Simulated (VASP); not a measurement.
# W2Se in VASP: single point with PBE

Aim: the single point of W2Se with PBE.

Program: VASP 6.6.1. These are calculated values, not measurements. Logs are shortened: lines on timing, memory, paths and dates and some standing lists are left out, and cuts for length are marked.

## Step 1: The cell of the first run

The cell holds a slab with vacuum, 3 atoms: a = 2.901 Å, b = 2.901 Å, c = 15.236 Å, α = 90.00°, β = 90.00°, γ = 120.00°.

The cell was generated, and may not be a known phase.

## Step 2: Single point, PBE

Contents of INCAR:

```
  PREC = Accurate
  ENCUT = 500
  EDIFF = 1E-6
  ISMEAR = 0
  SIGMA = 0.2
  LREAL = False
  LASPH = True
  NELM = 120
  ALGO = Normal
  ISIF = 2
  LWAVE = False
  LCHARG = False
  GGA = PE
  NBANDS = 24
  GGA_COMPAT = False
```

Contents of KPOINTS:

```
regular mesh
0
Gamma
  8 8 2
```

Contents of POSCAR:

```
W2Se
1.0
    2.9006807441      0.0000000000      0.0000000000
   -1.4503403721      2.5120632127      0.0000000000
    0.0000000000      0.0000000000     15.2356917241
W Se
2 1
Direct
    0.6666666667      0.3333333333      0.8687836193
    0.6666666667      0.3333333333      0.1312163807
    0.3333333333      0.6666666667      0.0000000000
```

Potentials or basis: VASP PAW PBE potentials, release 64 (W_sv, Se).

Run with:

```bash
$ cat potpaw_PBE.64/W_sv/POTCAR potpaw_PBE.64/Se/POTCAR > POTCAR
$ mpirun -np 1 vasp_std > vasp.out
```

OUTCAR:

```text
PREC = Accurate
   ENCUT = 500
   EDIFF = 1E-6
   ISMEAR = 0
   LREAL = False
   LASPH = True
   NELM = 120
   ISIF = 2
   GGA = PE

 ion  position               nearest neighbor table
   1  0.667  0.333  0.869-   3 2.61   3 2.61   3 2.61
   2  0.667  0.333  0.131-   3 2.61   3 2.61   3 2.61
   3  0.333  0.667  0.000-   1 2.61   2 2.61   1 2.61   2 2.61   1 2.61   2 2.61

  LATTYP: Found a hexagonal cell.
 ALAT       =     2.9006807441
 C/A-ratio  =     5.2524538438

  Lattice vectors:

 A1 = (   2.9006807441,   0.0000000000,   0.0000000000)
 A2 = (  -1.4503403721,   2.5120632127,   0.0000000000)
 A3 = (   0.0000000000,   0.0000000000,  15.2356917241)

Analysis of symmetry for initial positions (statically):
=====================================================================
 Subroutine PRICEL returns:
 Original cell was already a primitive cell.

 Routine SETGRP: Setting up the symmetry group for a
 hexagonal supercell.

 Subroutine GETGRP returns: Found 12 space group operations
 (whereof 12 operations were pure point group operations)
 out of a pool of 24 trial point group operations.

The static configuration has the point symmetry D_3h.

Analysis of symmetry for dynamics (positions and initial velocities):
=====================================================================
 Subroutine PRICEL returns:
 Original cell was already a primitive cell.

 Routine SETGRP: Setting up the symmetry group for a
 hexagonal supercell.

 Subroutine GETGRP returns: Found 12 space group operations
 (whereof 12 operations were pure point group operations)
 out of a pool of 24 trial point group operations.

The dynamic configuration has the point symmetry D_3h.

 Subroutine INISYM returns: Found 12 space group operations
 (whereof 12 operations are pure point group operations),
 and found     1 'primitive' translations

----------------------------------------------------------------------------------------

                                     Primitive cell

  volume of cell :     111.0178

  direct lattice vectors                    reciprocal lattice vectors
     2.900680744  0.000000000  0.000000000     0.344746661  0.199039577  0.000000000
    -1.450340372  2.512063213  0.000000000     0.000000000  0.398079155  0.000000000
     0.000000000  0.000000000 15.235691724     0.000000000  0.000000000  0.065635353

  length of vectors
     2.900680744  2.900680744 15.235691724     0.398079155  0.398079155  0.065635353

  position of ions in fractional coordinates (direct lattice)
     0.666666667  0.333333333  0.868783619
     0.666666667  0.333333333  0.131216381
     0.333333333  0.666666667  0.000000000

  ion indices of the primitive-cell ions
   primitive index   ion index
                 1           1
                 2           2
                 3           3

----------------------------------------------------------------------------------------

 KPOINTS: regular mesh

Automatic generation of k-mesh.
 Grid dimensions read from file:
 generate k-points for:    8    8    2

 Generating k-lattice:

  Cartesian coordinates                     Fractional coordinates (reciprocal lattice)
     0.043093333  0.024879947  0.000000000     0.125000000 -0.000000000  0.000000000
     0.000000000  0.049759894  0.000000000     0.000000000  0.125000000  0.000000000
     0.000000000  0.000000000  0.032817676     0.000000000  0.000000000  0.500000000

  Length of vectors
     0.049759894  0.049759894  0.032817676

  Shift w.r.t. Gamma in fractional coordinates (k-lattice)
     0.000000000  0.000000000  0.000000000

 Subroutine IBZKPT returns following result:
 ===========================================

 Found     20 irreducible k-points:

 Following reciprocal coordinates:
            Coordinates               Weight
  0.000000  0.000000  0.000000      1.000000
  0.125000  0.000000  0.000000      6.000000
  0.250000  0.000000  0.000000      6.000000
  0.375000  0.000000  0.000000      6.000000
  0.500000  0.000000  0.000000      3.000000
  0.125000  0.125000  0.000000      6.000000
[... 12 lines left out ...]
  0.250000  0.250000  0.500000      6.000000
  0.375000  0.250000  0.500000      6.000000
   k-points           NKPTS =     20   k-points in BZ     NKDIM =     20   number of bands    NBANDS=     24
   number of dos      NEDOS =    301   number of ions     NIONS =      3
   total plane-waves  NPLWV =  64512
   dimension x,y,z NGX =    24 NGY =   24 NGZ =  112
   dimension x,y,z NGXF=    48 NGYF=   48 NGZF=  224
   ions per type =               2   1
   NGX,Y,Z   is equivalent  to a cutoff of  13.76, 13.76, 12.22 a.u.
   NGXF,Y,Z  is equivalent  to a cutoff of  27.51, 27.51, 24.44 a.u.
 SYSTEM =  unknown system
   PREC   = accura    normal or accurate (medium, high low for compatibility)
   ISTART =      0    job   : 0-new  1-cont  2-samecut
   ICHARG =      2    charge: 1-file 2-atom 10-const
   ISPIN  =      1    spin polarized calculation?
   LNONCOLLINEAR =      F non collinear calculations
   LSORBIT =      F    spin-orbit coupling
   LASPH  =      T    aspherical Exc in radial PAW
   ENCUT  =  500.0 eV  36.75 Ry    6.06 a.u.   5.29  5.29 27.78*2*pi/ulx,y,z
   NELM   =    120;   NELMIN=  2; NELMDL= -5     # of ELM steps
   EDIFF  = 0.1E-05   stopping-criterion for ELM
   LREAL  =      F    real-space projection
   EDIFFG = 0.1E-04   stopping-criterion for IOM
   NSW    =      0    number of steps for IOM
   IBRION =     -1    ionic relax: 0-MD 1-quasi-New 2-CG
   NFREE  =      0    steps in history (QN), initial steepest desc. (CG)
   ISIF   =      2    stress and relaxation
   ISYM   =      2    0-nonsym 1-usesym 2-fastsym
   POTIM  = 0.5000    time-step for ionic-motion
   TEBEG  =    0.0;   TEEND  =   0.0 temperature during run
   PSTRESS=    0.0 pullay stress
   NELECT =      34.0000    total number of electrons
   NUPDOWN=      -1.0000    fix difference up-down
   EMIN   =  10.00;   EMAX   =-10.00  energy-range for DOS
   EFERMI =   0.00;   METHOD = LEGACY
   ISMEAR =     0;   SIGMA  =   0.20  broadening in eV -4-tet -1-fermi 0-gaus
   EFERMI_NEDOS =   21; number of points for ismear=-14 and -15
   IALGO  =     38    algorithm
   IMIX   =      4    mixing-type and parameters
     AMIX     =   0.40;   BMIX     =  1.00
     AMIX_MAG =   1.60;   BMIX_MAG =  1.00
  volume/ion in A,a.u.               =      37.01       249.73
  Fermi-wavevector in a.u.,A,eV,Ry     =   1.103495  2.085303 16.567821  1.217701
  Thomas-Fermi vector in A             =   2.239954
   LORBIT       =      0    0 simple, 1 ext, 2 COOP (PROOUT), +10 PAW based schemes
   GGA     = PE    functional components
   LHFCALC =     F    Hartree Fock is set to
   AEXX    =    0.0000 exact exchange contribution
   IVDW    =     0    specifies the selected vdW correction
   LEPSILON=     F    determine dielectric tensor
   LRPA    =     F    only Hartree local field effects (RPA)
 non-spin polarized calculation
 Gauss-broadening in eV      SIGMA  =   0.20
  energy-cutoff  :      500.00
  volume of cell :      111.02
 maximum number of plane-waves:      2843
 NGX is ok and might be reduce to    24

 number of electron      33.9999997 magnetization

 Free energy of the ion-electron system (eV)
  ---------------------------------------------------
  ext. energy  EPLUGINS =         0.00000000
  ---------------------------------------------------
  free energy    TOTEN  =       -24.86314150 eV

  energy without entropy =      -24.80612770  energy(sigma->0) =      -24.83463460

 E-fermi :   1.7528     XC(G=0):  -6.7968

 val. band max:        1.7116147547   @ k =   0.2500   0.2500   0.0000
 cond. band min:       1.8220086145   @ k =   0.3750   0.2500   0.0000
 fundamental gap:      0.1103938598
 Fermi energy:         1.7527559847

 k-point     1 :       0.0000    0.0000    0.0000
  band No.  band energies     occupation
      1     -72.4042      2.00000
      2     -72.4040      2.00000
      3     -36.8391      2.00000
      4     -36.8164      2.00000
      5     -36.1448      2.00000
      6     -36.1448      2.00000
[... 16 lines left out ...]
     23       5.4664      0.00000
     24       5.4664      0.00000

 k-point     2 :       0.1250    0.0000    0.0000
  band No.  band energies     occupation
      1     -72.3960      2.00000
      2     -72.3959      2.00000
      3     -36.8213      2.00000
      4     -36.7998      2.00000
      5     -36.2586      2.00000
      6     -36.2574      2.00000
[... 16 lines left out ...]
     23       4.5009      0.00000
     24       5.6705      0.00000

 k-point     3 :       0.2500    0.0000    0.0000
  band No.  band energies     occupation
      1     -72.3762      2.00000
      2     -72.3760      2.00000
      3     -36.7782      2.00000
      4     -36.7595      2.00000
      5     -36.5259      2.00000
      6     -36.5239      2.00000
[... 16 lines left out ...]
     23       4.9582      0.00000
     24       5.7802      0.00000

 k-point     4 :       0.3750    0.0000    0.0000
  band No.  band energies     occupation
      1     -72.3563      2.00000
      2     -72.3561      2.00000
      3     -36.7876      2.00000
      4     -36.7836      2.00000
      5     -36.7313      2.00000
      6     -36.7167      2.00000
[... 16 lines left out ...]
     23       5.6967      0.00000
     24       5.8252      0.00000

 k-point     5 :       0.5000    0.0000    0.0000
  band No.  band energies     occupation
      1     -72.3481      2.00000
      2     -72.3479      2.00000
      3     -36.8903      2.00000
      4     -36.8868      2.00000
      5     -36.7150      2.00000
      6     -36.7007      2.00000
[... 343 lines left out ...]
 k-point    18 :       0.3750    0.1250    0.5000
  band No.  band energies     occupation
      1     -72.3481      2.00000
      2     -72.3479      2.00000
      3     -36.8332      2.00000
      4     -36.8299      2.00000
      5     -36.7148      2.00000
      6     -36.7006      2.00000
[... 16 lines left out ...]
     23       7.2748      0.00000
     24       7.4153      0.00000

 k-point    19 :       0.2500    0.2500    0.5000
  band No.  band energies     occupation
      1     -72.3481      2.00000
      2     -72.3479      2.00000
      3     -36.7543      2.00000
      4     -36.7505      2.00000
      5     -36.7134      2.00000
      6     -36.6999      2.00000
[... 16 lines left out ...]
     23       7.7169      0.00000
     24       7.8524      0.00000

 k-point    20 :       0.3750    0.2500    0.5000
  band No.  band energies     occupation
      1     -72.3422      2.00000
      2     -72.3420      2.00000
      3     -36.7583      2.00000
      4     -36.7553      2.00000
      5     -36.7023      2.00000
      6     -36.6888      2.00000
[... 16 lines left out ...]
     23       7.4466      0.00000
     24       8.6243      0.00000

------------------------ aborting loop because EDIFF is reached ----------------------------------------

  FORCE on cell =-STRESS in cart. coord.  units (eV):
  Direction    XX          YY          ZZ          XY          YZ          ZX
  --------------------------------------------------------------------------------------
  -------------------------------------------------------------------------------------
  Total        0.4189706      0.4189706      0.2524772     -0.0000000      0.0000000      0.0000000
  in kB        6.0464632      6.0464632      3.6436789     -0.0000000      0.0000000      0.0000000
  external PRESSURE =       5.2455351 kB  Pullay stress =       0.0000000 kB

 VOLUME and BASIS-vectors are now :
 -----------------------------------------------------------------------------
  energy-cutoff  :      500.00
  volume of cell :      111.02
      direct lattice vectors                 reciprocal lattice vectors
     2.900680744  0.000000000  0.000000000     0.344746661  0.199039577  0.000000000
    -1.450340372  2.512063213  0.000000000     0.000000000  0.398079155  0.000000000
     0.000000000  0.000000000 15.235691724     0.000000000  0.000000000  0.065635353

 POSITION                                       TOTAL-FORCE (eV/Angst)
 -----------------------------------------------------------------------------------
      1.45034      0.83735     13.23652        -0.000000     -0.000000     -0.068933
      1.45034      0.83735      1.99917        -0.000000      0.000000      0.068933
     -0.00000      1.67471      0.00000         0.000000     -0.000000      0.000000
 -----------------------------------------------------------------------------------
    total drift:                               -0.000000      0.000000      0.000000

  FREE ENERGIE OF THE ION-ELECTRON SYSTEM (eV)
  ---------------------------------------------------
  free  energy   TOTEN  =       -24.8631414955 eV

  energy  without entropy=      -24.8061276995  energy(sigma->0) =      -24.83463460
```

Run time: 85 s. Hardware: 1 thread of Intel Xeon 8481C, shared host; peak memory 0.26 GiB.

Results:

- Free energy: -24.8631 eV
- Largest force: 0.069 eV/Å
- Band gap on the k mesh: zero (bands 17 and 18 overlap by 1.05 eV)

Forces on the atoms (eV/Å):
```
W    0.000  0.000 -0.069
W    0.000  0.000  0.069
Se   0.000  0.000  0.000
```

Levels at points of the mesh, in eV from the Fermi level:
| k point | band 15 | band 16 | band 17 | band 18 | band 19 | band 20 |
| --- | --- | --- | --- | --- | --- | --- |
| (0.00, 0.00, 0.00) | -0.80 | -0.58 | -0.55 | -0.55 | 0.90 | 0.90 |
| (0.50, 0.00, 0.00) | -0.88 | -0.45 | 0.50 | 0.80 | 1.55 | 3.50 |
| (0.00, 0.00, 0.50) | -0.80 | -0.58 | -0.55 | -0.55 | 0.90 | 0.90 |
| (0.50, 0.00, 0.50) | -0.88 | -0.45 | 0.50 | 0.80 | 1.55 | 3.50 |

Caveat: there is no dipole correction, which matters where the two faces differ; spin-orbit coupling is left out, which moves the levels of the heavy elements.

The gap in the log of VASP goes by the Fermi energy; the results here count the filled bands.